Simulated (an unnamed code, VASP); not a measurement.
**Two plane-wave programs on SiMo3**

```
CELL_PARAMETERS angstrom
4.90794 0.00000 0.00000
0.00000 4.90794 0.00000
0.00000 0.00000 4.90794
ATOMIC_POSITIONS crystal
Si 0.00000 0.00000 0.00000
Si 0.50000 0.50000 0.50000
Mo 0.25000 0.00000 0.50000
Mo 0.50000 0.75000 0.00000
Mo 0.75000 0.00000 0.50000
Mo 0.50000 0.25000 0.00000
Mo 0.00000 0.50000 0.75000
Mo 0.00000 0.50000 0.25000
```

Alike in both runs: functional PBE; k mesh 8 × 8 × 8; occupations fermi-dirac, width 0.15 eV; no spin polarisation.

The unnamed code relaxed the structure, and its values are those at the end. VASP's run is a single point on that final structure, the one shown.

```csv
,VASP,unnamed code
version,VASP 6.6.1,unnamed code
potentials or method,"VASP PAW PBE potentials, release 64 (Si, Mo_sv)","scalar-relativistic, plane waves, PAW"
plane-wave cutoff (eV),500,420
valence electrons in the cell,92,92
```

|  | VASP | unnamed code | unnamed code less VASP |
| --- | --- | --- | --- |
| gap on the k mesh at the Fermi level (eV) | none | none | - |
| pressure (GPa) | 0.5 | 0.0 | -0.48 |

A gap of «none» marks a metal or a gap that the smearing closes. The functional is the same, so the differences come from potentials, cutoffs and numerics.

How long it took:

|  | unnamed code | VASP |
| --- | --- | --- |
| wall time | 60 s | not given |
| run on | 1 thread | 1 core |
| processor | Arm Neoverse V1 | virtual AMD Turin |
| launch command | `dft run input.yaml --threads 1 --pin off --max-ram 2560MiB --backend cpu --events-out ev --progress --plain --runs-dir out` | `mpirun -np 1 vasp_std > vasp.out` |

Each time is that of a single run on a shared host, so it is rough. The unnamed code's time covers its whole relaxation, of 4 steps. The unnamed code was a development build.
